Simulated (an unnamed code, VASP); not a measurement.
# TaAs: VASP beside the unnamed code

The input INCAR:

```
SYSTEM = TaAs
PREC = Accurate
ENCUT = 500
EDIFF = 1E-7
ISMEAR = 0
SIGMA = 0.1
LREAL = .FALSE.
LASPH = .TRUE.
NELM = 120
ALGO = Normal
ISIF = 3
LWAVE = .FALSE.
LCHARG = .FALSE.
GGA = PE
IBRION = 2
NSW = 80
EDIFFG = -0.05
GGA_COMPAT = .FALSE.
NELMIN = 4
```

Contents of KPOINTS:

```
Automatic mesh
0
G
  8 8 8
  0 0 0
```

Contents of POSCAR:

```
TaAs
1.0
    0.0000000000      2.4955672288      2.4955672288
    2.4955672288      0.0000000000      2.4955672288
    2.4955672288      2.4955672288      0.0000000000
Ta As
1 1
Direct
    0.5000000000      0.5000000000      0.5000000000
    0.0000000000      0.0000000000      0.0000000000
```

Input for the unnamed code:

```yaml
crystal:
  lattice:
    - [0.0, 2.4955672288, 2.4955672288]
    - [2.4955672288, 0.0, 2.4955672288]
    - [2.4955672288, 2.4955672288, 0.0]
  atoms:
    - { symbol: Ta, position: [0.5, 0.5, 0.5] }
    - { symbol: As, position: [0.0, 0.0, 0.0] }
basis:
  ecutwfc: 420
kpoints:
  mp_grid: { grid: [8, 8, 8] }
hamiltonian:
  xc: pbe
scf:
  occupations: { method: gaussian, width: 0.1 }
output:
  forces: true
  stress: true
  eigenvalues: true
relax:
  adjacent_minimum: "off"
  f_tol: 0.05
  max_steps: 60
  cell: { stress_tol: 0.5 }
```

Alike in both runs: task relaxation of cell and atoms; functional PBE; k mesh 8 × 8 × 8; occupations gaussian, width 0.1 eV; no spin polarisation.

|  | VASP | unnamed code |
| --- | --- | --- |
| version | VASP 6.6.1 | unnamed code |
| potentials or method | VASP PAW PBE potentials, release 64 (Ta_pv, As), cutoff 500 eV | scalar-relativistic, plane waves, PAW |
| valence electrons in the cell | 16 | 28 |

The unnamed code gave:

* gap on the k mesh at the Fermi level, each at its own relaxed structure (eV): none
* relaxed volume (Å³/atom): 18.26
* relaxed length of the cell vector where the two differ most in proportion (Å): 3.724

Question: What did VASP give for the same quantities?

Answer: gap on the k mesh at the Fermi level, each at its own relaxed structure (eV): none; relaxed volume (Å³/atom): 18.32; relaxed length of the cell vector where the two differ most in proportion (Å): 3.728.

A gap of «none» marks a metal or a gap that the smearing closes. VASP's potentials hold 16 valence electrons a cell and the unnamed code's 28, so a difference there can come from the potentials and not from the codes.

Neither program's run includes spin-orbit coupling. Noted on VASP's run: the volume moved by over 15 %; too few bands were computed for a metal, which touches its energy and stress.

Run times:

|  | VASP | unnamed code |
| --- | --- | --- |
| wall time | not given | 2.9 s |
| run on | 1 core | 1 thread |
| processor | AMD EPYC 7R43 (Zen 3) | AMD EPYC 9R45 (Zen 5) |
| launch command | `mpirun -np 1 vasp_std > vasp.out` | `dft run input.yaml --threads 1 --pin off --max-ram 2560MiB --backend cpu --events-out ev --progress --plain --runs-dir out` |

Each time is that of a single run on a host shared with other jobs, which can slow it. The unnamed code's time covers its whole relaxation, of 5 steps. The unnamed code was a development build. These times show the scale of the cost.
